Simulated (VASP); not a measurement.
Ca2HfH8, 11 atoms in the cell. Symmetry: Cmm2, No. 35, orthorhombic system. Conventional cell: a = 6.478 Å, b = 6.478 Å, c = 5.955 Å, α = 90.00°, β = 90.00°, γ = 90.00°. Within 2.6 Å of Ca (site symmetry mm2) lie 6 H at 1.95 to 1.98 Å. Ca (site symmetry mm2) has 6 H at 1.95 to 1.98 Å within 2.6 Å. Within 2.6 Å of Hf (site symmetry mm2) lie 6 H at 1.95 to 1.98 Å. H (site symmetry m) has 2 Ca at 1.95 to 1.98 Å and 1 H at 2.53 Å within 2.6 Å. Within 2.6 Å of H (site symmetry m) lie 1 Ca at 1.95 Å and 1 Hf at 1.98 Å and 1 H at 2.53 Å. Within 2.6 Å of H (site symmetry m) lie 2 Ca at 1.95 to 1.98 Å and 1 Hf at 1.95 Å and 1 H at 2.53 Å. Within 2.6 Å of H (site symmetry m) lie 1 Ca at 1.95 Å and 1 Hf at 1.95 Å and 1 H at 2.53 Å.  This cell differs from its parent crystal: atoms taken out.

| Item | Value |
| --- | --- |
| Program | VASP 6.6.1 |
| Task | single point |
| Functional | PBE |
| Potentials or basis | VASP PAW PBE potentials, release 64 (Ca_sv, Hf_pv, H) |
| Cutoff | 520 eV |
| k mesh | 4 × 4 × 4 |
| Occupations | gaussian, width 0.1 eV |
| Spin | no spin polarisation |
| Dipole correction | no |
| Further INCAR settings | ALGO = Normal; EDIFF = 1e-07; NBANDS = 30 |

Potentials or basis: VASP PAW PBE potentials, release 64 (Ca_sv, Hf_pv, H).

Run with:

```bash
$ cat potpaw_PBE.64/Ca_sv/POTCAR potpaw_PBE.64/Hf_pv/POTCAR potpaw_PBE.64/H/POTCAR > POTCAR
$ mpirun -np 1 vasp_std > vasp.out
```

Hardware: 1 thread of Intel(R) Xeon(R) Platinum 8488C (Sapphire Rapids), with other jobs on the host.

Q: Estimate the wall time of this run.

A: It took 2.5 min on 1 thread of Intel(R) Xeon(R) Platinum 8488C (Sapphire Rapids), on a shared host, peak memory 0.28 GiB. Counts: scf iterations 29, k points 21.
